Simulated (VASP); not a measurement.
# Te2MoAs2 (an interface model) in VASP: single point with r2SCAN

Aim: the single point of Te2MoAs2 (an interface model) with r2SCAN.

All numbers are computed with VASP 6.6.1; they aren't measurements. Logs are shortened: lines on timing, memory, paths and dates and some standing lists are left out, and cuts for length are marked.

### Step 1. The cell of the first run

The cell holds layers of an interface, 5 atoms: a = 3.567 Å, b = 3.567 Å, c = 23.420 Å, α = 90.00°, β = 90.00°, γ = 120.00°.

### Step 2. Single point, r2SCAN

File POSCAR:

```
Te2MoAs2
1.0
    3.5673721029      0.0000000000      0.0000000000
   -1.7836860515      3.0894348659      0.0000000000
    0.0000000000      0.0000000000     23.4200000000
Te Mo As
2 1 2
Direct
    0.6666666667      0.3333333333      0.3177565891
    0.6666666667      0.3333333333      0.4703974343
    0.3333333333      0.6666666667      0.3940251197
    0.3333333333      0.6666666667      0.6258063469
    0.6666666667      0.3333333333      0.6843287713
```

File INCAR.step1:

```
SYSTEM = Te2MoAs2
ALGO     = Normal         ! electronic algorithm
DIPOL    = 0.5 0.5 0.498
EDIFF    = 1E-5           ! SCF threshold, eV
ENCUT    = 440            ! plane-wave cutoff, eV
GGA      = PE             ! functional
GGA_COMPAT= .FALSE.      
IDIPOL   = 3            
ISMEAR   = 0              ! smearing method
LASPH    = .TRUE.         ! aspherical terms in the spheres
LCHARG   = .FALSE.        ! write CHGCAR
LDIPOL   = .TRUE.       
LREAL    = .FALSE.        ! projectors in reciprocal space
LWAVE    = .TRUE.         ! write WAVECAR
NBANDS   = 26             ! bands
NELM     = 120            ! most SCF steps
NELMDL   = -8           
PREC     = Accurate       ! precision mode
SIGMA    = 0.04           ! smearing width, eV
```

File INCAR.step2:

```
SYSTEM = Te2MoAs2
ALGO     = Normal         ! electronic algorithm
DIPOL    = 0.5 0.5 0.498
EDIFF    = 1E-6           ! SCF threshold, eV
ENCUT    = 440            ! plane-wave cutoff, eV
GGA_COMPAT= .FALSE.      
IDIPOL   = 3            
ISIF     = 2              ! what is computed and relaxed
ISMEAR   = 0              ! smearing method
ISTART   = 1            
LASPH    = .TRUE.         ! aspherical terms in the spheres
LCHARG   = .FALSE.        ! write CHGCAR
LDIPOL   = .TRUE.       
LMIXTAU  = .TRUE.       
LREAL    = .FALSE.        ! projectors in reciprocal space
LWAVE    = .FALSE.        ! write WAVECAR
METAGGA  = R2SCAN         ! meta-GGA
NBANDS   = 26             ! bands
NELM     = 120            ! most SCF steps
PREC     = Accurate       ! precision mode
SIGMA    = 0.04           ! smearing width, eV
```

File KPOINTS:

```
k-points
0
G
  12 12 1
  0 0 0
```

Potentials or basis: VASP PAW PBE potentials, release 64 (Te, Mo_sv, As).

The run is started by

```sh
$ cat potpaw_PBE.64/Te/POTCAR potpaw_PBE.64/Mo_sv/POTCAR potpaw_PBE.64/As/POTCAR > POTCAR
$ cp INCAR.step1 INCAR
$ mpirun -np 1 vasp_std > vasp.out
$ cp INCAR.step2 INCAR
$ mpirun -np 1 vasp_std > vasp.out
```

OUTCAR:

```text
SYSTEM = Te2MoAs2
   EDIFF = 1E-6
   ENCUT = 440
   ISIF = 2
   ISMEAR = 0
   ISTART = 1
   LASPH = .TRUE.
   LREAL = .FALSE.
   METAGGA = R2SCAN
   NELM = 120
   PREC = Accurate

 ion  position               nearest neighbor table
   1  0.667  0.333  0.318-   3 2.73   3 2.73   3 2.73   2 3.57
   2  0.667  0.333  0.470-   3 2.73   3 2.73   3 2.73   1 3.57
   3  0.333  0.667  0.394-   1 2.73   1 2.73   1 2.73   2 2.73   2 2.73   2 2.73
   4  0.333  0.667  0.626-   5 2.47   5 2.47   5 2.47
   5  0.667  0.333  0.684-   4 2.47   4 2.47   4 2.47

  LATTYP: Found a hexagonal cell.
 ALAT       =     3.5673721029
 C/A-ratio  =     6.5650566648

  Lattice vectors:

 A1 = (   3.5673721029,   0.0000000000,   0.0000000000)
 A2 = (  -1.7836860515,   3.0894348659,   0.0000000000)
 A3 = (   0.0000000000,   0.0000000000,  23.4200000000)

Analysis of symmetry for initial positions (statically):
=====================================================================
 Subroutine PRICEL returns:
 Original cell was already a primitive cell.

 Routine SETGRP: Setting up the symmetry group for a
 hexagonal supercell.

 Subroutine GETGRP returns: Found  6 space group operations
 (whereof  6 operations were pure point group operations)
 out of a pool of 24 trial point group operations.

The static configuration has the point symmetry C_3v.

Analysis of symmetry for dynamics (positions and initial velocities):
=====================================================================
 Subroutine PRICEL returns:
 Original cell was already a primitive cell.

 Routine SETGRP: Setting up the symmetry group for a
 hexagonal supercell.

 Subroutine GETGRP returns: Found  6 space group operations
 (whereof  6 operations were pure point group operations)
 out of a pool of 24 trial point group operations.

The dynamic configuration has the point symmetry C_3v.

 Subroutine INISYM returns: Found  6 space group operations
 (whereof  6 operations are pure point group operations),
 and found     1 'primitive' translations

----------------------------------------------------------------------------------------

                                     Primitive cell

  volume of cell :     258.1157

  direct lattice vectors                    reciprocal lattice vectors
     3.567372103  0.000000000  0.000000000     0.280318389  0.161841897  0.000000000
    -1.783686051  3.089434866  0.000000000     0.000000000  0.323683794  0.000000000
[... 92 lines left out ...]
   ISYM   =      2    0-nonsym 1-usesym 2-fastsym
   POTIM  = 0.5000    time-step for ionic-motion
   TEBEG  =    0.0;   TEEND  =   0.0 temperature during run
   PSTRESS=    0.0 pullay stress
   NELECT =      36.0000    total number of electrons
   NUPDOWN=      -1.0000    fix difference up-down
   EMIN   =  10.00;   EMAX   =-10.00  energy-range for DOS
   EFERMI =   0.00;   METHOD = LEGACY
   ISMEAR =     0;   SIGMA  =   0.04  broadening in eV -4-tet -1-fermi 0-gaus
   EFERMI_NEDOS =   21; number of points for ismear=-14 and -15
   IALGO  =     38    algorithm
   IMIX   =      4    mixing-type and parameters
     AMIX     =   0.40;   BMIX     =  1.00
     AMIX_MAG =   1.60;   BMIX_MAG =  1.00
  volume/ion in A,a.u.               =      51.62       348.37
  Fermi-wavevector in a.u.,A,eV,Ry     =   0.848993  1.604365  9.806936  0.720789
  Thomas-Fermi vector in A             =   1.964744
   LORBIT       =      0    0 simple, 1 ext, 2 COOP (PROOUT), +10 PAW based schemes
   METAGGA = R2SCAN    functional components
   LHFCALC =     F    Hartree Fock is set to
   AEXX    =    0.0000 exact exchange contribution
   IVDW    =     0    specifies the selected vdW correction
   LEPSILON=     F    determine dielectric tensor
   LRPA    =     F    only Hartree local field effects (RPA)
 non-spin polarized calculation
 Gauss-broadening in eV      SIGMA  =   0.04
  energy-cutoff  :      440.00
  volume of cell :      258.12
 maximum number of plane-waves:      5460
   NGX = 13   NGY = 13   NGZ = 81

 number of electron      35.9999995 magnetization

 dipolmoment           0.000000      0.000000      0.003679 electrons x Angstroem

 Free energy of the ion-electron system (eV)
  ---------------------------------------------------
  ext. energy  EPLUGINS =         0.00000000
  ---------------------------------------------------
  free energy    TOTEN  =      -107.20732571 eV

  energy without entropy =     -107.20732571  energy(sigma->0) =     -107.20732571

 E-fermi :   0.5438     XC(G=0):  -5.4729

 val. band max:        0.2897393670   @ k =   0.3333   0.3333   0.0000
 cond. band min:       1.4065330595   @ k =   0.3333   0.3333   0.0000
 fundamental gap:      1.1167936925
 Fermi energy:         0.5437538461

 k-point     1 :       0.0000    0.0000    0.0000
  band No.  band energies     occupation
      1     -62.3401      2.00000
      2     -35.7570      2.00000
      3     -35.6727      2.00000
      4     -35.6727      2.00000
      5     -14.5342      2.00000
      6     -12.7895      2.00000
[... 540 lines left out ...]
     25       5.1445      0.00000
     26       5.6167      0.00000

------------------------ aborting loop because EDIFF is reached ----------------------------------------

 vacuum level on the upper side and lower side of the slab       (xc-potential included)        -0.003        -0.039

  FORCE on cell =-STRESS in cart. coord.  units (eV):
  Direction    XX          YY          ZZ          XY          YZ          ZX
  --------------------------------------------------------------------------------------
  -------------------------------------------------------------------------------------
  Total        0.1148487      0.1148487      0.1679239     -0.0000000     -0.0000000      0.0000000
  in kB        0.7128899      0.7128899      1.0423384     -0.0000000     -0.0000000      0.0000000
  external PRESSURE =       0.8227060 kB  Pullay stress =       0.0000000 kB

 VOLUME and BASIS-vectors are now :
 -----------------------------------------------------------------------------
  energy-cutoff  :      440.00
  volume of cell :      258.12
      direct lattice vectors                 reciprocal lattice vectors
     3.567372103  0.000000000  0.000000000     0.280318389  0.161841897  0.000000000
    -1.783686051  3.089434866  0.000000000     0.000000000  0.323683794  0.000000000
     0.000000000  0.000000000 23.420000000     0.000000000  0.000000000  0.042698548

 POSITION                                       TOTAL-FORCE (eV/Angst)
 -----------------------------------------------------------------------------------
      1.78369      1.02981      7.44186         0.000000     -0.000000     -0.031157
      1.78369      1.02981     11.01671         0.000000      0.000000      0.031036
     -0.00000      2.05962      9.22807        -0.000000     -0.000000      0.000022
     -0.00000      2.05962     14.65638         0.000000     -0.000000     -0.081715
      1.78369      1.02981     16.02698        -0.000000      0.000000      0.081814
 -----------------------------------------------------------------------------------
    total drift:                                0.000000      0.000000      0.000554

  FREE ENERGIE OF THE ION-ELECTRON SYSTEM (eV)
  ---------------------------------------------------
  free  energy   TOTEN  =      -107.2073257087 eV

  energy  without entropy=     -107.2073257087  energy(sigma->0) =     -107.20732571

 vacuum level on the upper side and lower side of the slab         5.393         5.343
```

Wall time 6.2 min (1 thread of Intel Xeon 8481C, shared host); peak memory 0.39 GiB.

What came out:

```yaml
Free_energy: -107.2073 eV
Largest_force: 0.082 eV/Å
Band_gap_on_the_k_mesh: 1.12 eV
```

Forces on the atoms (eV/Å):
```
Te   0.000  0.000 -0.031
Te   0.000  0.000  0.031
Mo   0.000  0.000  0.000
As   0.000  0.000 -0.082
As   0.000  0.000  0.082
```

Levels at points of the mesh, in eV from the valence-band top:
| k point | band 14 | band 15 | band 16 | band 17 | band 18 | band 19 | band 20 | band 21 | band 22 | band 23 |
| --- | --- | --- | --- | --- | --- | --- | --- | --- | --- | --- |
| (0.00, 0.00, 0.00) | -1.01 | -0.85 | -0.58 | -0.58 | -0.14 | 2.07 | 3.15 | 3.15 | 3.26 | 3.26 |
| (0.50, 0.00, 0.00) | -2.48 | -2.18 | -1.67 | -0.74 | -0.48 | 1.46 | 1.65 | 1.90 | 2.87 | 3.75 |

Caveat: the PAW data sets were made with another functional, which shifts forces and pressure a little; spin-orbit coupling is left out, which moves the levels of the heavy elements.
